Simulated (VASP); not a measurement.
# HBr (Cmc2_1) in VASP: a series of runs

The runs below take HBr through single point, relaxation of cell and atoms, with PBE+D3(BJ).

Program: VASP 6.6.1. These are calculated values, not measurements. Logs are shortened: lines on timing, memory, paths and dates and some standing lists are left out, and cuts for length are marked.

### 1 The cell of the first run

It takes space group Cmc2_1 (No. 36, orthorhombic). The conventional cell has a = 6.395 Å, b = 5.282 Å, c = 5.327 Å, α = 90.00°, β = 90.00°, γ = 90.00°. H (site symmetry m) has 1 Br at 1.47 Å within 2.0 Å. Within 2.0 Å of Br (site symmetry m) lie 1 H at 1.47 Å.

### 2 Single point, PBE+D3(BJ)

INCAR

```
SYSTEM = HBr
PREC = Accurate ; ENCUT = 520
EDIFF = 1E-7 ; ISMEAR = 0
SIGMA = 0.02 ; LREAL = .False.
LASPH = .True. ; NELM = 100
ALGO = Normal ; ISIF = 2
LWAVE = .False. ; LCHARG = .True.
GGA = PE ; IVDW = 12
LELF = .True. ; LVHAR = .True.
NBANDS = 16
```

KPOINTS

```
Automatic mesh
0
Gamma
  6 6 4
  0 0 0
```

POSCAR

```
HBr
1.0
    3.1974881805     -2.6408232832      0.0000000000
    3.1974881805      2.6408232832      0.0000000000
    0.0000000000      0.0000000000      5.3265986123
H Br
2 2
Direct
    0.9497454219      0.0502545781      0.6880985152
    0.0502545781      0.9497454219      0.1880985152
    0.7539222328      0.2460777672      0.4909014848
    0.2460777672      0.7539222328      0.9909014848
```

Potentials or basis: VASP PAW PBE potentials, release 64 (H, Br).

The run is started by

```bash
$ cat potpaw_PBE.64/H/POTCAR potpaw_PBE.64/Br/POTCAR > POTCAR
$ mpirun -np 1 vasp_std > vasp.out
```

OUTCAR:

```text
SYSTEM = HBr
   PREC = Accurate
   ENCUT = 520
   EDIFF = 1E-7
   ISMEAR = 0
   LREAL = .False.
   LASPH = .True.
   NELM = 100
   ISIF = 2
   GGA = PE
   IVDW = 12
 IVDW          = 12

 ion  position               nearest neighbor table
   1  0.950  0.050  0.688-   3 1.47
   2  0.050  0.950  0.188-   4 1.47
   3  0.754  0.246  0.491-   1 1.47
   4  0.246  0.754  0.991-   2 1.47

  LATTYP: Found a base centered orthorhombic cell.
 ALAT       =     5.2816465664
 B/A-ratio  =     1.2107921802
 C/A-ratio  =     1.0085109909

  Lattice vectors:

 A1 = (  -3.1974881805,  -2.6408232832,   0.0000000000)
 A2 = (   3.1974881805,  -2.6408232832,   0.0000000000)
 A3 = (   0.0000000000,   0.0000000000,   5.3265986123)

Analysis of symmetry for initial positions (statically):
=====================================================================
 Subroutine PRICEL returns:
 Original cell was already a primitive cell.

 Routine SETGRP: Setting up the symmetry group for a
 base centered orthorhombic supercell.

 Subroutine GETGRP returns: Found  4 space group operations
 (whereof  2 operations were pure point group operations)
 out of a pool of  8 trial point group operations.

The static configuration has the point symmetry C_1h.
 The point group associated with its full space group is C_2v.

Analysis of symmetry for dynamics (positions and initial velocities):
=====================================================================
 Subroutine PRICEL returns:
 Original cell was already a primitive cell.

 Routine SETGRP: Setting up the symmetry group for a
 base centered orthorhombic supercell.

 Subroutine GETGRP returns: Found  4 space group operations
 (whereof  2 operations were pure point group operations)
 out of a pool of  8 trial point group operations.

The dynamic configuration has the point symmetry C_1h.
 The point group associated with its full space group is C_2v.

 Subroutine INISYM returns: Found  4 space group operations
 (whereof  2 operations are pure point group operations),
 and found     1 'primitive' translations

----------------------------------------------------------------------------------------

                                     Primitive cell

  volume of cell :      89.9556

  direct lattice vectors                    reciprocal lattice vectors
     3.197488181 -2.640823283  0.000000000     0.156372744 -0.189334895  0.000000000
     3.197488181  2.640823283  0.000000000     0.156372744  0.189334895  0.000000000
     0.000000000  0.000000000  5.326598612     0.000000000  0.000000000  0.187737067

  length of vectors
     4.147032466  4.147032466  5.326598612     0.245560863  0.245560863  0.187737067

  position of ions in fractional coordinates (direct lattice)
     0.949745422  0.050254578  0.688098515
     0.050254578  0.949745422  0.188098515
     0.753922233  0.246077767  0.490901485
     0.246077767  0.753922233  0.990901485

  ion indices of the primitive-cell ions
   primitive index   ion index
                 1           1
                 2           2
                 3           3
                 4           4

----------------------------------------------------------------------------------------

 KPOINTS: Automatic mesh

Automatic generation of k-mesh.
 Grid dimensions read from file:
 generate k-points for:    6    6    4

 Generating k-lattice:

  Cartesian coordinates                     Fractional coordinates (reciprocal lattice)
     0.026062124 -0.031555816  0.000000000     0.166666667 -0.000000000  0.000000000
     0.026062124  0.031555816  0.000000000    -0.000000000  0.166666667  0.000000000
     0.000000000  0.000000000  0.046934267     0.000000000  0.000000000  0.250000000

  Length of vectors
     0.040926811  0.040926811  0.046934267

  Shift w.r.t. Gamma in fractional coordinates (k-lattice)
     0.000000000  0.000000000  0.000000000

 Subroutine IBZKPT returns following result:
 ===========================================

 Found     39 irreducible k-points:

 Following reciprocal coordinates:
            Coordinates               Weight
  0.000000  0.000000  0.000000      1.000000
  0.166667  0.000000  0.000000      4.000000
  0.333333 -0.000000  0.000000      4.000000
  0.500000  0.000000  0.000000      2.000000
  0.166667  0.166667  0.000000      2.000000
  0.333333  0.166667  0.000000      4.000000
[... 16 lines left out ...]
  0.333333  0.333333  0.250000      4.000000
  0.500000  0.333333  0.250000      8.000000
 [... further k-points ...]
   k-points           NKPTS =     39   k-points in BZ     NKDIM =     39   number of bands    NBANDS=     16
   number of dos      NEDOS =    301   number of ions     NIONS =      4
   total plane-waves  NPLWV =  40960
   dimension x,y,z NGX =    32 NGY =   32 NGZ =   40
   dimension x,y,z NGXF=    64 NGYF=   64 NGZF=   80
   ions per type =               2   2
   NGX,Y,Z   is equivalent  to a cutoff of  12.83, 12.83, 12.48 a.u.
   NGXF,Y,Z  is equivalent  to a cutoff of  25.66, 25.66, 24.97 a.u.
 SYSTEM =  HBr
   PREC   = accura    normal or accurate (medium, high low for compatibility)
   ISTART =      0    job   : 0-new  1-cont  2-samecut
   ICHARG =      2    charge: 1-file 2-atom 10-const
   ISPIN  =      1    spin polarized calculation?
   LNONCOLLINEAR =      F non collinear calculations
   LSORBIT =      F    spin-orbit coupling
   LASPH  =      T    aspherical Exc in radial PAW
   ENCUT  =  520.0 eV  38.22 Ry    6.18 a.u.   7.71  7.71  9.90*2*pi/ulx,y,z
   NELM   =    100;   NELMIN=  2; NELMDL= -5     # of ELM steps
   EDIFF  = 0.1E-06   stopping-criterion for ELM
   LREAL  =      F    real-space projection
   EDIFFG = 0.1E-05   stopping-criterion for IOM
   NSW    =      0    number of steps for IOM
   IBRION =     -1    ionic relax: 0-MD 1-quasi-New 2-CG
   NFREE  =      0    steps in history (QN), initial steepest desc. (CG)
   ISIF   =      2    stress and relaxation
   ISYM   =      2    0-nonsym 1-usesym 2-fastsym
   POTIM  = 0.5000    time-step for ionic-motion
   TEBEG  =    0.0;   TEEND  =   0.0 temperature during run
   PSTRESS=    0.0 pullay stress
   NELECT =      16.0000    total number of electrons
   NUPDOWN=      -1.0000    fix difference up-down
   EMIN   =  10.00;   EMAX   =-10.00  energy-range for DOS
   EFERMI =   0.00;   METHOD = LEGACY
   ISMEAR =     0;   SIGMA  =   0.02  broadening in eV -4-tet -1-fermi 0-gaus
   EFERMI_NEDOS =   21; number of points for ismear=-14 and -15
   IALGO  =     38    algorithm
   IMIX   =      4    mixing-type and parameters
     AMIX     =   0.40;   BMIX     =  1.00
     AMIX_MAG =   1.60;   BMIX_MAG =  1.00
  volume/ion in A,a.u.               =      22.49       151.76
  Fermi-wavevector in a.u.,A,eV,Ry     =   0.920673  1.739820 11.532826  0.847639
  Thomas-Fermi vector in A             =   2.046005
   LORBIT       =      0    0 simple, 1 ext, 2 COOP (PROOUT), +10 PAW based schemes
   GGA     = PE    functional components
   LHFCALC =     F    Hartree Fock is set to
   AEXX    =    0.0000 exact exchange contribution
   IVDW    =    12    specifies the selected vdW correction
   LEPSILON=     F    determine dielectric tensor
   LRPA    =     F    only Hartree local field effects (RPA)
 non-spin polarized calculation
 Gauss-broadening in eV      SIGMA  =   0.02
  energy-cutoff  :      520.00
  volume of cell :       89.96
 maximum number of plane-waves:      2448
   NGX = 15   NGY = 15   NGZ = 19

 number of electron      15.9999999 magnetization

 Free energy of the ion-electron system (eV)
  ---------------------------------------------------
  ext. energy  EPLUGINS =         0.00000000
  ---------------------------------------------------
  free energy    TOTEN  =       -11.01418235 eV

  energy without entropy =      -11.01418235  energy(sigma->0) =      -11.01418235

 E-fermi :  -1.7043     XC(G=0):  -7.2622

 val. band max:       -1.8448705940   @ k =   0.0000   0.0000   0.0000
 cond. band min:       2.8906573949   @ k =   0.0000   0.0000   0.0000
 fundamental gap:      4.7355279890
 Fermi energy:        -1.7043262829

 k-point     1 :       0.0000    0.0000    0.0000
  band No.  band energies     occupation
      1     -16.0262      2.00000
      2     -15.2297      2.00000
      3      -6.6549      2.00000
      4      -5.7798      2.00000
      5      -2.3328      2.00000
      6      -2.2614      2.00000
[... 8 lines left out ...]
     15      10.3906      0.00000
     16      11.2164      0.00000

 k-point     2 :       0.1667    0.0000    0.0000
  band No.  band energies     occupation
      1     -15.9727      2.00000
      2     -15.2524      2.00000
      3      -6.6060      2.00000
      4      -5.7934      2.00000
      5      -2.5983      2.00000
      6      -2.4531      2.00000
[... 8 lines left out ...]
     15      10.2203      0.00000
     16      10.3796      0.00000

 k-point     3 :       0.3333   -0.0000    0.0000
  band No.  band energies     occupation
      1     -15.8456      2.00000
      2     -15.3178      2.00000
      3      -6.5119      2.00000
      4      -5.8087      2.00000
      5      -3.1230      2.00000
      6      -2.8394      2.00000
[... 8 lines left out ...]
     15       9.3786      0.00000
     16       9.7862      0.00000

 k-point     4 :       0.5000    0.0000    0.0000
  band No.  band energies     occupation
      1     -15.7621      2.00000
      2     -15.3703      2.00000
      3      -6.4690      2.00000
      4      -5.8067      2.00000
      5      -3.3556      2.00000
      6      -3.0308      2.00000
[... 8 lines left out ...]
     15       8.8022      0.00000
     16       9.5401      0.00000
[... 324 lines left out ...]
 k-point    22 :      -0.1667    0.1667    0.2500
  band No.  band energies     occupation
      1     -15.8078      2.00000
      2     -15.3951      2.00000
      3      -6.5276      2.00000
      4      -5.9206      2.00000
      5      -2.8908      2.00000
      6      -2.6190      2.00000
[... 8 lines left out ...]
     15      10.2140      0.00000
     16      10.8362      0.00000

 k-point    23 :       0.3333    0.3333    0.2500
  band No.  band energies     occupation
      1     -15.7412      2.00000
      2     -15.3175      2.00000
      3      -6.3302      2.00000
      4      -6.1175      2.00000
      5      -3.3741      2.00000
      6      -2.7979      2.00000
[... 8 lines left out ...]
     15      10.0067      0.00000
     16      10.5296      0.00000

 k-point    24 :       0.5000    0.3333    0.2500
  band No.  band energies     occupation
      1     -15.6860      2.00000
      2     -15.3337      2.00000
      3      -6.3902      2.00000
      4      -6.1182      2.00000
      5      -3.4932      2.00000
      6      -2.9445      2.00000
[... 8 lines left out ...]
     15      10.3155      0.00000
     16      11.3661      0.00000

 [... further k-points ...]

------------------------ aborting loop because EDIFF is reached ----------------------------------------

 Edisp (eV)   -0.44209

 E8    (eV) :    -0.1602

  FORCE on cell =-STRESS in cart. coord.  units (eV):
  Direction    XX          YY          ZZ          XY          YZ          ZX
  --------------------------------------------------------------------------------------
  -------------------------------------------------------------------------------------
  Total      -0.02049     0.01205     0.01639     0.00000     0.00000     0.00000
  in kB      -0.36494     0.21461     0.29188     0.00000     0.00000     0.00000
  external pressure =        0.05 kB  Pullay stress =        0.00 kB

 VOLUME and BASIS-vectors are now :
 -----------------------------------------------------------------------------
  energy-cutoff  :      520.00
  volume of cell :       89.96
      direct lattice vectors                 reciprocal lattice vectors
     3.197488181 -2.640823283  0.000000000     0.156372744 -0.189334895  0.000000000
     3.197488181  2.640823283  0.000000000     0.156372744  0.189334895  0.000000000
     0.000000000  0.000000000  5.326598612     0.000000000  0.000000000  0.187737067

 POSITION                                       TOTAL-FORCE (eV/Angst)
 -----------------------------------------------------------------------------------
      3.19749     -2.37540      3.66522         0.000000     -0.007262      0.004944
      3.19749      2.37540      1.00193         0.000000      0.007262      0.004944
      3.19749     -1.34113      2.61484         0.000000      0.021982     -0.004944
      3.19749      1.34113      5.27813         0.000000     -0.021982     -0.004944
 -----------------------------------------------------------------------------------
    total drift:                                0.000000      0.000000      0.000453

  FREE ENERGIE OF THE ION-ELECTRON SYSTEM (eV)
  ---------------------------------------------------
  free  energy   TOTEN  =       -11.4562746003 eV

  energy  without entropy=      -11.4562746003  energy(sigma->0) =      -11.45627460
```

Wall time 23 s (1 thread of Intel Xeon 6975P-C (Granite Rapids), shared host); peak memory 0.22 GiB.

What came out:

```
Free energy                : -11.4563 eV
Pressure                   : 0.0 GPa
Largest force              : 0.023 eV/Å
Band gap on the k mesh     : 4.74 eV
Dispersion energy per atom : -0.111 eV
```

Forces on the atoms (eV/Å):
```
H    0.000 -0.007  0.005
H    0.000  0.007  0.005
Br   0.000  0.022 -0.005
Br   0.000 -0.022 -0.005
```

Levels at points of the mesh, in eV from the valence-band top:
| k point | band 6 | band 7 | band 8 | band 9 | band 10 | band 11 |
| --- | --- | --- | --- | --- | --- | --- |
| (0.00, 0.00, 0.00) | -0.42 | -0.38 | 0.00 | 4.74 | 5.66 | 6.82 |
| (0.50, 0.00, 0.00) | -1.19 | -0.52 | -0.46 | 6.60 | 7.05 | 8.79 |
| (0.50, 0.50, 0.00) | -0.83 | -0.68 | -0.45 | 5.06 | 5.26 | 6.83 |
| (0.00, 0.00, 0.50) | -0.98 | -0.20 | -0.20 | 6.94 | 6.94 | 7.87 |
| (0.50, 0.00, 0.50) | -0.87 | -0.28 | -0.28 | 5.56 | 5.56 | 8.22 |
| (0.50, 0.50, 0.50) | -1.29 | -1.16 | -1.16 | 6.59 | 6.59 | 8.82 |

[end of part 1 of 2]
